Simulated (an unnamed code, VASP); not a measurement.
**CuO in VASP and in the unnamed code**

The input INCAR:

```
ALGO = Normal
EDIFF = 1E-6
ENCUT = 820
GGA = PS
GGA_COMPAT = False
ISIF = 2
ISMEAR = 0
LASPH = True
LCHARG = True
LELF = True
LREAL = False
LVHAR = True
LWAVE = False
NBANDS = 33
NELM = 120
PREC = Accurate
SIGMA = 0.1
```

Contents of KPOINTS:

```
k-points
0
Gamma
  16 16 10
```

Contents of POSCAR:

```
CuO
1.0
    1.9909680000     -2.1535500000      0.0000000000
    1.9909680000      2.1535500000      0.0000000000
    0.0000000000      0.0000000000      5.1559280000
Cu O
2 2
Direct
    0.0000000000      0.5000000000      0.0000000000
    0.5000000000      0.0000000000      0.5000000000
    0.5000000000      0.5000000000      0.2500000000
    0.5000000000      0.5000000000      0.7500000000
```

Input for the unnamed code:

```yaml
crystal:
  lattice:
    - [1.990968, -2.15355, 0.0]
    - [1.990968, 2.15355, 0.0]
    - [0.0, 0.0, 5.155928]
  atoms:
    - { symbol: Cu, position: [0.0, 0.5, 0.0] }
    - { symbol: Cu, position: [0.5, 0.0, 0.5] }
    - { symbol: O, position: [0.5, 0.5, 0.25] }
    - { symbol: O, position: [0.5, 0.5, 0.75] }
basis:
  ecutwfc: 420
kpoints:
  mp_grid: { grid: [16, 16, 10] }
hamiltonian:
  xc: pbesol
scf:
  occupations: { method: gaussian, width: 0.1 }
output:
  forces: true
  stress: true
  eigenvalues: true
```

Alike in both runs: task single point; functional PBEsol; k mesh 16 × 16 × 10; occupations gaussian, width 0.1 eV; no spin polarisation.

```csv
,VASP,unnamed code
version,VASP 6.6.1,unnamed code
potentials or method,"VASP PAW PBE potentials, release 64 (Cu_sv_GW, O)","scalar-relativistic, plane waves, PAW"
plane-wave cutoff (eV),820,420
valence electrons in the cell,50,50
```

The unnamed code gave:

| Property | Result |
| --- | --- |
| gap on the k mesh at the Fermi level (eV) | none |
| pressure (GPa) | -6.1 |
| traceless stress, the component that is largest in VASP (GPa) | 1.57 |

Problem. Estimate VASP's values.

Solution. gap on the k mesh at the Fermi level (eV): none; pressure (GPa): -6.8; traceless stress, the component that is largest in VASP (GPa): 1.54.

VASP's potentials were made for PBE, not for PBEsol. A gap of «none» marks a metal or a gap that the smearing closes.

How long it took:

|  | VASP | unnamed code |
| --- | --- | --- |
| wall time | not given | 28 s |
| run on | 1 core | 1 thread |
| processor | Intel Xeon 6975P-C (Granite Rapids) | Arm Neoverse V1 |
| launch command | `mpirun -np 1 vasp_std > vasp.out` | `dft run input.yaml --threads 1 --pin off --max-ram 2560MiB --backend cpu --events-out ev --progress --plain --runs-dir out` |

Each run was timed once on a shared host, so it is rough. A time includes anything else that the run computed. The unnamed code was a development build. These times show the scale of the cost.
